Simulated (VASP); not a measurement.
# CdSe: single point with LDA

The system is CdSe.

```
CELL_PARAMETERS angstrom
4.34024 0.00000 0.00000
-2.17012 3.75876 0.00000
0.00000 0.00000 7.07784
ATOMIC_POSITIONS crystal
Cd 0.67392 0.32578 0.49868
Cd 0.32578 0.67392 0.99868
Se 0.66196 0.33833 0.87718
Se 0.33833 0.66196 0.37718
```

```yaml
Program: VASP 6.6.1
Task: single point
Functional: LDA
Potentials_or_basis: VASP PAW LDA potentials, release 64 (Cd, Se)
Cutoff: 500 eV
k_mesh: 7 × 7 × 4
Occupations: fermi-dirac, width 0.01 eV
Spin: no spin polarisation
Dipole_correction: no
Further_INCAR_settings: ALGO = Normal; EDIFF = 1e-06; NBANDS = 26
```

```json
{
  "Pressure": "-2.7 GPa",
  "Largest force": "0.114 eV/Å",
  "Band gap on the k mesh": "0.36 eV"
}
```

Forces on the atoms (eV/Å):
```
Cd  -0.069  0.047  0.079
Cd   0.075 -0.036  0.079
Se  -0.035  0.013 -0.079
Se   0.029 -0.024 -0.079
```

Stress tensor (GPa, compression positive):
```
-2.66  0.09  0.01
 0.09 -2.56  0.01
 0.01  0.01 -3.01
```

Levels at points of the mesh, in eV from the valence-band top:
```csv
k point,band 15,band 16,band 17,band 18,band 19,band 20,band 21,band 22
"(0.00, 0.00, 0.00)",-0.72,-0.05,-0.03,0.00,0.36,1.93,5.62,5.78
"(0.00, 0.00, 0.50)",-0.42,-0.42,-0.38,-0.38,2.11,2.11,5.61,5.61
```

Wall time 110 s on 1 thread of Intel Xeon 8259CL (shared host), peak memory 0.28 GiB.

Caveat: semilocal functionals underestimate gaps, and a narrow one can read as zero.
